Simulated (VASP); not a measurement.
# Zn2O (P6/mmm) in VASP: notebook

Runs on Zn2O. Level: PBE. Tasks: relaxation of cell and atoms, single point.

All numbers are computed with VASP 6.6.1; they aren't measurements. Logs are shortened: lines on timing, memory, paths and dates and some standing lists are left out, and cuts for length are marked.

### Step 1. The cell of the first run

It takes space group P6/mmm (No. 191, hexagonal). Conventional cell: a = 3.613 Å, b = 3.613 Å, c = 3.416 Å, α = 90.00°, β = 90.00°, γ = 120.00°. Zn (site symmetry -6m2) has 3 Zn at 2.09 Å and 6 O at 2.70 Å within 2.8 Å. Within 3.7 Å of O (site symmetry 6/mmm) lie 12 Zn at 2.70 Å and 8 O at 3.42 to 3.61 Å.

The cell was generated, and may not be a known phase.

### Step 2. Relaxation of cell and atoms, PBE

Contents of INCAR:

```
PREC = Accurate
ENCUT = 600
EDIFF = 1E-7
ISMEAR = 0
SIGMA = 0.2
LREAL = False
LASPH = True
NELM = 120
ALGO = Normal
ISIF = 3
LWAVE = False
LCHARG = False
GGA = PE
IBRION = 2
NSW = 36
EDIFFG = -0.08
GGA_COMPAT = False
NELMIN = 4
```

Contents of KPOINTS:

```
regular mesh
0
Gamma
  6 6 6
```

Contents of POSCAR:

```
Zn2O
1.0
    3.6128164600      0.0000000000      0.0000000000
   -1.8064082300      3.1287908300      0.0000000000
    0.0000000000      0.0000000000      3.4163749100
Zn O
2 1
Direct
    0.3333333300      0.6666666700      0.5000000000
    0.6666666700      0.3333333300      0.5000000000
    0.0000000000      0.0000000000      0.0000000000
```

Potentials or basis: VASP PAW PBE potentials, release 64 (Zn, O).

The run is started by

```sh
> cat potpaw_PBE.64/Zn/POTCAR potpaw_PBE.64/O/POTCAR > POTCAR
> mpirun -np 1 vasp_std > vasp.out
```

OUTCAR:

```text
PREC = Accurate
   ENCUT = 600
   EDIFF = 1E-7
   ISMEAR = 0
   LREAL = False
   LASPH = True
   NELM = 120
   ISIF = 3
   GGA = PE
   IBRION = 2
   NSW = 36
   EDIFFG = -0.08
   NELMIN = 4

 ion  position               nearest neighbor table
   1  0.333  0.667  0.500-   2 2.09   2 2.09   2 2.09
   2  0.667  0.333  0.500-   1 2.09   1 2.09   1 2.09
   3  0.000  0.000  0.000-

  LATTYP: Found a hexagonal cell.
 ALAT       =     3.6128164600
 C/A-ratio  =     0.9456264795

  Lattice vectors:

 A1 = (   3.6128164600,   0.0000000000,   0.0000000000)
 A2 = (  -1.8064082300,   3.1287908300,   0.0000000000)
 A3 = (   0.0000000000,   0.0000000000,   3.4163749100)

Analysis of symmetry for initial positions (statically):
=====================================================================
 Subroutine PRICEL returns:
 Original cell was already a primitive cell.

 Routine SETGRP: Setting up the symmetry group for a
 hexagonal supercell.

 Subroutine GETGRP returns: Found 24 space group operations
 (whereof 24 operations were pure point group operations)
 out of a pool of 24 trial point group operations.

The static configuration has the point symmetry D_6h.

Analysis of symmetry for dynamics (positions and initial velocities):
=====================================================================
 Subroutine PRICEL returns:
 Original cell was already a primitive cell.

 Routine SETGRP: Setting up the symmetry group for a
 hexagonal supercell.

 Subroutine GETGRP returns: Found 24 space group operations
 (whereof 24 operations were pure point group operations)
 out of a pool of 24 trial point group operations.

The dynamic configuration has the point symmetry D_6h.

 Subroutine INISYM returns: Found 24 space group operations
 (whereof 24 operations are pure point group operations),
 and found     1 'primitive' translations

----------------------------------------------------------------------------------------

                                     Primitive cell

  volume of cell :      38.6178

  direct lattice vectors                    reciprocal lattice vectors
     3.612816460  0.000000000  0.000000000     0.276792362  0.159806145  0.000000000
    -1.806408230  3.128790830  0.000000000     0.000000000  0.319612289  0.000000000
     0.000000000  0.000000000  3.416374910     0.000000000  0.000000000  0.292707922

  length of vectors
     3.612816460  3.612816457  3.416374910     0.319612289  0.319612289  0.292707922

  position of ions in fractional coordinates (direct lattice)
     0.333333330  0.666666670  0.500000000
     0.666666670  0.333333330  0.500000000
     0.000000000  0.000000000  0.000000000

  ion indices of the primitive-cell ions
   primitive index   ion index
                 1           1
                 2           2
                 3           3

----------------------------------------------------------------------------------------

 KPOINTS: regular mesh

Automatic generation of k-mesh.
 Grid dimensions read from file:
 generate k-points for:    6    6    6

 Generating k-lattice:

  Cartesian coordinates                     Fractional coordinates (reciprocal lattice)
     0.046132060  0.026634357  0.000000000     0.166666667  0.000000000  0.000000000
     0.000000000  0.053268715  0.000000000     0.000000000  0.166666667  0.000000000
     0.000000000  0.000000000  0.048784654     0.000000000  0.000000000  0.166666667

  Length of vectors
     0.053268715  0.053268715  0.048784654

  Shift w.r.t. Gamma in fractional coordinates (k-lattice)
     0.000000000  0.000000000  0.000000000

 Subroutine IBZKPT returns following result:
 ===========================================

 Found     28 irreducible k-points:

 Following reciprocal coordinates:
            Coordinates               Weight
  0.000000  0.000000  0.000000      1.000000
  0.166667 -0.000000  0.000000      6.000000
  0.333333 -0.000000  0.000000      6.000000
  0.500000 -0.000000  0.000000      3.000000
  0.166667  0.166667  0.000000      6.000000
  0.333333  0.166667  0.000000     12.000000
[... 16 lines left out ...]
  0.166667 -0.000000  0.500000      6.000000
  0.333333 -0.000000  0.500000      6.000000
 [... further k-points ...]
   k-points           NKPTS =     28   k-points in BZ     NKDIM =     28   number of bands    NBANDS=     19
   number of dos      NEDOS =    301   number of ions     NIONS =      3
   total plane-waves  NPLWV =  25200
   dimension x,y,z NGX =    30 NGY =   30 NGZ =   28
   dimension x,y,z NGXF=    60 NGYF=   60 NGZF=   56
   ions per type =               2   1
   NGX,Y,Z   is equivalent  to a cutoff of  13.80, 13.80, 13.63 a.u.
   NGXF,Y,Z  is equivalent  to a cutoff of  27.61, 27.61, 27.25 a.u.
 SYSTEM =  unknown system
   PREC   = accura    normal or accurate (medium, high low for compatibility)
   ISTART =      0    job   : 0-new  1-cont  2-samecut
   ICHARG =      2    charge: 1-file 2-atom 10-const
   ISPIN  =      1    spin polarized calculation?
   LNONCOLLINEAR =      F non collinear calculations
   LSORBIT =      F    spin-orbit coupling
   LASPH  =      T    aspherical Exc in radial PAW
   ENCUT  =  600.0 eV  44.10 Ry    6.64 a.u.   7.22  7.22  6.82*2*pi/ulx,y,z
   NELM   =    120;   NELMIN=  4; NELMDL= -5     # of ELM steps
   EDIFF  = 0.1E-06   stopping-criterion for ELM
   LREAL  =      F    real-space projection
   EDIFFG = -.8E-01   stopping-criterion for IOM
   NSW    =     36    number of steps for IOM
   IBRION =      2    ionic relax: 0-MD 1-quasi-New 2-CG
   NFREE  =      1    steps in history (QN), initial steepest desc. (CG)
   ISIF   =      3    stress and relaxation
   ISYM   =      2    0-nonsym 1-usesym 2-fastsym
   POTIM  = 0.5000    time-step for ionic-motion
   TEBEG  =    0.0;   TEEND  =   0.0 temperature during run
   PSTRESS=    0.0 pullay stress
   NELECT =      30.0000    total number of electrons
   NUPDOWN=      -1.0000    fix difference up-down
   EMIN   =  10.00;   EMAX   =-10.00  energy-range for DOS
   EFERMI =   0.00;   METHOD = LEGACY
   ISMEAR =     0;   SIGMA  =   0.20  broadening in eV -4-tet -1-fermi 0-gaus
   EFERMI_NEDOS =   21; number of points for ismear=-14 and -15
   IALGO  =     38    algorithm
   IMIX   =      4    mixing-type and parameters
     AMIX     =   0.40;   BMIX     =  1.00
     AMIX_MAG =   1.60;   BMIX_MAG =  1.00
  volume/ion in A,a.u.               =      12.87        86.87
  Fermi-wavevector in a.u.,A,eV,Ry     =   1.504940  2.843925 30.815090  2.264845
  Thomas-Fermi vector in A             =   2.615854
   LORBIT       =      0    0 simple, 1 ext, 2 COOP (PROOUT), +10 PAW based schemes
   GGA     = PE    functional components
   LHFCALC =     F    Hartree Fock is set to
   AEXX    =    0.0000 exact exchange contribution
   IVDW    =     0    specifies the selected vdW correction
   LEPSILON=     F    determine dielectric tensor
   LRPA    =     F    only Hartree local field effects (RPA)
 conjugate gradient relaxation of ions
 non-spin polarized calculation
 Gauss-broadening in eV      SIGMA  =   0.20
  energy-cutoff  :      600.00
  volume of cell :       38.62
 maximum number of plane-waves:      1322
 NGX is ok and might be reduce to    30

--------------------------------------- Ionic step        1  -------------------------------------------

 number of electron      30.0000010 magnetization

 Free energy of the ion-electron system (eV)
  ---------------------------------------------------
  ext. energy  EPLUGINS =         0.00000000
  ---------------------------------------------------
  free energy    TOTEN  =        -4.95388176 eV

  energy without entropy =       -4.94028682  energy(sigma->0) =       -4.94708429

------------------------ aborting loop because EDIFF is reached ----------------------------------------

  FORCE on cell =-STRESS in cart. coord.  units (eV):
  Direction    XX          YY          ZZ          XY          YZ          ZX
  --------------------------------------------------------------------------------------
  -------------------------------------------------------------------------------------
  Total       10.1330584     10.1330584     -2.3404172      0.0000000     -0.0000000      0.0000000
  in kB      420.4004522    420.4004512    -97.0992586      0.0000000     -0.0000000      0.0000000
  external PRESSURE =     247.9005483 kB  Pullay stress =       0.0000000 kB
[... 207 lines left out ...]
  energy  without entropy=       -6.0993410658  energy(sigma->0) =       -6.10449073

--------------------------------------- Ionic step        7  -------------------------------------------

 number of electron      30.0000036 magnetization

 Free energy of the ion-electron system (eV)
  ---------------------------------------------------
  ext. energy  EPLUGINS =         0.00000000
  ---------------------------------------------------
  free energy    TOTEN  =        -6.11287288 eV

  energy without entropy =       -6.10200830  energy(sigma->0) =       -6.10744059

 E-fermi :   1.8436     XC(G=0): -10.9193

 val. band max:        1.7746668012   @ k =   0.1667  -0.0000   0.5000
 cond. band min:       1.9834244669   @ k =   0.5000  -0.0000   0.3333
 fundamental gap:      0.2087576658
 Fermi energy:         1.8436403900

 k-point     1 :       0.0000    0.0000    0.0000
  band No.  band energies     occupation
      1     -15.1603      2.00000
      2      -6.0812      2.00000
      3      -5.7698      2.00000
      4      -5.7698      2.00000
      5      -5.5626      2.00000
      6      -5.5626      2.00000
[... 11 lines left out ...]
     18       6.7780      0.00000
     19      10.8404      0.00000
[... 489 lines left out ...]
      3      -6.0088      2.00000
      4      -5.9493      2.00000
      5      -5.9391      2.00000
      6      -5.7493      2.00000
[... 11 lines left out ...]
     18       5.4100      0.00000
     19       6.1437      0.00000

 [... further k-points ...]

------------------------ aborting loop because EDIFF is reached ----------------------------------------

  FORCE on cell =-STRESS in cart. coord.  units (eV):
  Direction    XX          YY          ZZ          XY          YZ          ZX
  --------------------------------------------------------------------------------------
  -------------------------------------------------------------------------------------
  Total       -0.0240196     -0.0240196      0.0488788      0.0000000      0.0000000      0.0000000
  in kB       -0.9011068     -0.9011068      1.8337115      0.0000000      0.0000000      0.0000000
  external PRESSURE =       0.0104993 kB  Pullay stress =       0.0000000 kB
[... 18 lines left out ...]
  FREE ENERGIE OF THE ION-ELECTRON SYSTEM (eV)
  ---------------------------------------------------
  free  energy   TOTEN  =        -6.1128728793 eV

  energy  without entropy=       -6.1020083007  energy(sigma->0) =       -6.10744059

 reached required accuracy - stopping structural energy minimisation
```

Run time: 2.5 min. Hardware: 1 thread of Intel Xeon 8481C, shared host; peak memory 0.18 GiB.

Results:

```yaml
Free_energy: -6.1129 eV
Relaxed_volume: 14.24 Å³/atom
Relaxed_cell: a = 4.040 Å, b = 4.040 Å, c = 3.021 Å, α = 90.00°, β = 90.00°, γ = 120.00°
Space_group_after_relaxing_to_0.1_Å: P6/mmm (No. 191)
Energy_gained_by_relaxing: 386.3 meV/atom
Ionic_steps: 7
Pressure_after_relaxing: 0.0 GPa
Band_gap_on_the_k_mesh: zero (bands 15 and 16 overlap by 1.69 eV)
```

The path:
```tsv
step	energy change (eV)	largest force (eV/Å)	pressure (GPa)	volume (Å³)
1	0.0000	0.0000	24.79	38.62
2	-0.9524	0.0000	-7.81	50.26
3	-1.0454	0.0000	-2.91	46.76
4	-1.0460	0.0000	-3.29	46.98
5	-1.1161	0.0000	-2.29	45.28
6	-1.1558	0.0000	-0.77	43.44
7	-1.1590	0.0000	0.00	42.71
```

Final structure:
```yaml
crystal:
  lattice:
    - [4.04019, 0.00000, 0.00000]
    - [-2.02010, 3.49891, 0.00000]
    - [0.00000, 0.00000, 3.02110]
  atoms:
    - { symbol: Zn, position: [0.33333, 0.66667, 0.50000] }
    - { symbol: Zn, position: [0.66667, 0.33333, 0.50000] }
    - { symbol: O, position: [0.00000, 0.00000, 0.00000] }
```

### Step 3. Relaxation of cell and atoms, PBE

This run uses another cell than the first one, of 13.73 Å³/atom.

Contents of INCAR:

```
SYSTEM = Zn2O
  PREC = Accurate
  ENCUT = 600
  EDIFF = 1E-7
  ISMEAR = 0
  SIGMA = 0.2
  LREAL = .False.
  LASPH = .True.
  NELM = 120
  ALGO = Normal
  ISIF = 3
  LWAVE = .False.
  LCHARG = .False.
  GGA = PE
  IBRION = 2
  NSW = 36
  EDIFFG = -0.08
  GGA_COMPAT = .False.
  NELMIN = 4
```

Contents of KPOINTS:

```
Automatic mesh
0
Gamma
  7 7 5
  0 0 0
```

Contents of POSCAR:

```
Zn2O
1.0
    3.4188100200      0.0000000000      0.0000000000
   -1.7094050100      2.9607763300      0.0000000000
    0.0000000000      0.0000000000      4.0679059300
Zn O
2 1
Direct
    0.3333333300      0.6666666700      0.0000000000
    0.6666666700      0.3333333300      0.0000000000
    0.0000000000      0.0000000000      0.0000000000
```

Potentials or basis: VASP PAW PBE potentials, release 64 (Zn, O).

The run is started by

```sh
> cat potpaw_PBE.64/Zn/POTCAR potpaw_PBE.64/O/POTCAR > POTCAR
> mpirun -np 1 vasp_std > vasp.out
```

Wall time 2.6 min (1 thread of Intel Xeon (Emerald Rapids), shared host); peak memory 0.17 GiB.

It converged, with:

| Item | Value |
| --- | --- |
| Free energy | -6.8553 eV |
| Relaxed volume | 19.70 Å³/atom |
| Relaxed cell | a = 4.109 Å, b = 4.109 Å, c = 4.041 Å, α = 90.00°, β = 90.00°, γ = 120.00° |
| Space group after relaxing (to 0.1 Å) | P6/mmm (No. 191) |
| Energy gained by relaxing | 1601.8 meV/atom |
| Ionic steps | 5 |
| Pressure after relaxing | 0.0 GPa |
| Band gap on the k mesh | 0.05 eV (least direct gap 0.66 eV) |

Stress tensor (GPa, compression positive):
```
 0.10  0.00  0.00
 0.00  0.10  0.00
 0.00  0.00 -0.16
```

Step by step:
| step | energy change (eV) | largest force (eV/Å) | pressure (GPa) | volume (Å³) |
| --- | --- | --- | --- | --- |
| 1 | 0.0000 | 0.0000 | 79.87 | 41.18 |
| 2 | -1.4143 | 0.0000 | -15.69 | 91.54 |
| 3 | -4.7710 | 0.0000 | -3.15 | 61.37 |
| 4 | -4.7976 | 0.0000 | -1.60 | 60.18 |
| 5 | -4.8055 | 0.0000 | 0.01 | 59.09 |

Final structure:
```
CELL_PARAMETERS angstrom
4.10892 0.00000 0.00000
-2.05446 3.55843 0.00000
0.00000 0.00000 4.04138
ATOMIC_POSITIONS crystal
Zn 0.33333 0.66667 0.00000
Zn 0.66667 0.33333 0.00000
O 0.00000 0.00000 0.00000
```

Levels at points of the mesh, in eV from the valence-band top:
```csv
k point,band 13,band 14,band 15,band 16,band 17,band 18
"(0.00, 0.00, 0.00)",-3.40,-3.40,-3.30,2.81,2.81,3.43
```

Caveat: the volume moved by over 15 % at a fixed basis, so the end points are rough; the smearing spreads over this small gap. A k mesh can miss the band edges.

### Step 4. Single point, PBE

This run uses another cell than the first one, of 14.18 Å³/atom.

Contents of INCAR:

```
PREC = Accurate ; ENCUT = 600
EDIFF = 1E-6 ; ISMEAR = 0
SIGMA = 0.2 ; LREAL = False
LASPH = True ; NELM = 120
ALGO = Normal ; ISIF = 2
LWAVE = False ; LCHARG = False
GGA = PE ; NBANDS = 22
GGA_COMPAT = False
```

Contents of KPOINTS:

```
regular mesh
0
Gamma
  6 6 6
```

Contents of POSCAR:

```
Zn2O
1.0
    4.0289425847      0.0000000000      0.0000000000
   -2.0144712924      3.4891666288      0.0000000000
    0.0000000000      0.0000000000      3.0268862785
Zn O
2 1
Direct
    0.3333333333      0.6666666667      0.5000000000
    0.6666666667      0.3333333333      0.5000000000
    0.0000000000      0.0000000000      0.0000000000
```

Potentials or basis: VASP PAW PBE potentials, release 64 (Zn, O).

The run is started by

```sh
> cat potpaw_PBE.64/Zn/POTCAR potpaw_PBE.64/O/POTCAR > POTCAR
> mpirun -np 1 vasp_std > vasp.out
```

OUTCAR:

```text
PREC = Accurate
   ENCUT = 600
   EDIFF = 1E-6
   ISMEAR = 0
   LREAL = False
   LASPH = True
   NELM = 120
   ISIF = 2
   GGA = PE

 ion  position               nearest neighbor table
   1  0.333  0.667  0.500-   2 2.33   2 2.33   2 2.33
   2  0.667  0.333  0.500-   1 2.33   1 2.33   1 2.33
   3  0.000  0.000  0.000-

  LATTYP: Found a hexagonal cell.
 ALAT       =     4.0289425847
 C/A-ratio  =     0.7512855333

  Lattice vectors:

[... 790 lines left out ...]

  FORCE on cell =-STRESS in cart. coord.  units (eV):
  Direction    XX          YY          ZZ          XY          YZ          ZX
  --------------------------------------------------------------------------------------
  -------------------------------------------------------------------------------------
  Total        0.1621877      0.1621877      0.0047238     -0.0000000      0.0000000      0.0000000
  in kB        6.1068829      6.1068829      0.1778650     -0.0000000      0.0000000      0.0000000
  external PRESSURE =       4.1305436 kB  Pullay stress =       0.0000000 kB

 VOLUME and BASIS-vectors are now :
 -----------------------------------------------------------------------------
  energy-cutoff  :      600.00
  volume of cell :       42.55
      direct lattice vectors                 reciprocal lattice vectors
     4.028942585  0.000000000  0.000000000     0.248204083  0.143300694  0.000000000
    -2.014471292  3.489166629  0.000000000     0.000000000  0.286601388  0.000000000
     0.000000000  0.000000000  3.026886279     0.000000000  0.000000000  0.330372504

 POSITION                                       TOTAL-FORCE (eV/Angst)
 -----------------------------------------------------------------------------------
     -0.00000      2.32611      1.51344        -0.000000     -0.000000      0.000000
      2.01447      1.16306      1.51344        -0.000000      0.000000      0.000000
      0.00000      0.00000      0.00000         0.000000      0.000000      0.000000
 -----------------------------------------------------------------------------------
    total drift:                               -0.000000      0.000000      0.000000

  FREE ENERGIE OF THE ION-ELECTRON SYSTEM (eV)
  ---------------------------------------------------
  free  energy   TOTEN  =        -6.1156116116 eV

  energy  without entropy=       -6.1052038383  energy(sigma->0) =       -6.11040772
```

It took 29 s on 1 thread of Intel Xeon (Emerald Rapids), shared host; peak memory 0.17 GiB.

What came out:

```yaml
Free_energy: -6.1156 eV
Pressure: 0.4 GPa
Band_gap_on_the_k_mesh: zero (bands 15 and 16 overlap by 1.72 eV)
```

Stress tensor (GPa, compression positive):
```
0.61 0.00 0.00
0.00 0.61 0.00
0.00 0.00 0.02
```

### Step 5. Summary

```csv
task,cell,k mesh,gap on the mesh (eV),pressure (GPa),relaxed volume (Å³/atom)
relaxation of cell and atoms,"relaxed from a = 3.613, b = 3.613, c = 3.416 Å, angles 90.0, 90.0, 120.0°, 3 atoms, atomic positions A",6 × 6 × 6,none,0.0,14.24
relaxation of cell and atoms,"relaxed from a = 3.419, b = 3.419, c = 4.068 Å, angles 90.0, 90.0, 120.0°, 3 atoms, atomic positions B",7 × 7 × 5,0.05,0.0,19.70
single point,"a = 4.029, b = 4.029, c = 3.027 Å, angles 90.0, 90.0, 120.0°, 3 atoms, atomic positions A",6 × 6 × 6,none,0.4,-
```

Alike in all rows: level PBE; potentials or basis VASP PAW PBE potentials, release 64 (Zn, O); no spin polarisation; cutoff (eV) 600; smearing gaussian 0.2 eV.

Caveats: the volume moved by over 15 % at a fixed basis, so the end points are rough (at least some runs); the smearing spreads over this small gap (at least some runs).

Absolute energies hang on the potentials; compare differences alone.

The gap in the log of VASP goes by the Fermi energy; the results here count the filled bands.